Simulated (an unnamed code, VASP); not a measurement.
**C in VASP and in the unnamed code**

INCAR

```
ALGO = Normal
EDIFF = 1E-7
EDIFFG = -0.01
ENCUT = 910
GGA = RE
GGA_COMPAT = F
IBRION = 2
ISIF = 3
ISMEAR = -1
LASPH = T
LCHARG = F
LREAL = F
LWAVE = F
NELM = 120
NELMIN = 4
NSW = 60
PREC = Accurate
SIGMA = 0.05
```

File KPOINTS:

```
k-points
0
Gamma
  13 13 8
```

The input POSCAR:

```
C
1.0
    2.1273203072     -1.2282824400      0.0000000000
    2.1273203072      1.2282824400      0.0000000000
   -1.3790696309      0.0000000000      3.5028300786
C
2
Direct
    0.1666444700      0.1666444700      0.9999069600
    0.8333555300      0.8333555300      0.0000930400
```

input.yaml

```yaml
crystal:
  lattice:
    - [2.1273203072, -1.22828244, 0.0]
    - [2.1273203072, 1.22828244, 0.0]
    - [-1.3790696309, 0.0, 3.5028300786]
  atoms:
    - { symbol: C, position: [0.16664447, 0.16664447, 0.99990696] }
    - { symbol: C, position: [0.83335553, 0.83335553, 9.304e-05] }
hamiltonian:
  xc: revpbe
  pseudopotentials: { kind: paw }
kpoints:
  mp_grid: { grid: [13, 13, 8] }
scf:
  occupations: { method: fermi_dirac, width: 0.05 }
output:
  forces: true
  stress: true
  eigenvalues: true
  write_density: true
  write_potential: true
  elf: true
  volumetric_format: npy
relax:
  f_tol: 0.01
  max_steps: 40
  cell: { stress_tol: 0.05 }
```

Alike in both runs: task relaxation of cell and atoms; functional revPBE; k mesh 13 × 13 × 8; occupations fermi-dirac, width 0.05 eV; no spin polarisation.

|  | VASP | unnamed code |
| --- | --- | --- |
| version | VASP 6.6.1 | unnamed code |
| potentials or method | VASP PAW PBE potentials, release 64 (C_h) | unnamed-code PAW |
| plane-wave cutoff (eV) | 910 | 420 |
| valence electrons in the cell | 8 | 8 |

|  | VASP | unnamed code | unnamed code less VASP |
| --- | --- | --- | --- |
| gap on the k mesh at the Fermi level, each at its own relaxed structure (eV) | 1.24 | 1.49 | +0.255 |
| relaxed volume (Å³/atom) | 10.38 | 13.60 | +3.221 |
| relaxed cell length with the largest relative difference (Å) | 4.163 | 5.319 | +1.1557 |

VASP's potentials were made for PBE, not for revPBE. One of these differences is far larger than is usual between the two programs; its cause wasn't traced.

Noted on VASP's run: the cutoff is short for stress, so the pressure is rough. Noted on the unnamed code's run: the volume moved by over 15 %; odd divisions of the mesh miss points on the zone boundary, where band edges often lie, so the gap on the mesh can be too wide; the plane-wave basis is chosen anew once the cell has moved, so the energies of steps on either side of that aren't comparable.

How long it took:

|  | VASP | unnamed code |
| --- | --- | --- |
| wall time | not given | 182 s |
| run on | 1 core | 2 threads |
| processor | Intel Xeon Platinum 8259CL (Skylake/Cascade Lake) | Intel Xeon at 2.5 GHz (Skylake/Cascade Lake) |
| launch command | `mpirun -np 1 vasp_std > vasp.out` | `dft run input.yaml --threads 2 --pin off --max-ram 5632MiB --backend cpu --events-out ev --progress --plain --runs-dir out` |

Each time is that of a single run on a host shared with other jobs, which can slow it. The unnamed code's time covers its whole relaxation, of 33 steps. The unnamed code was a development build. These times show the scale of the cost.
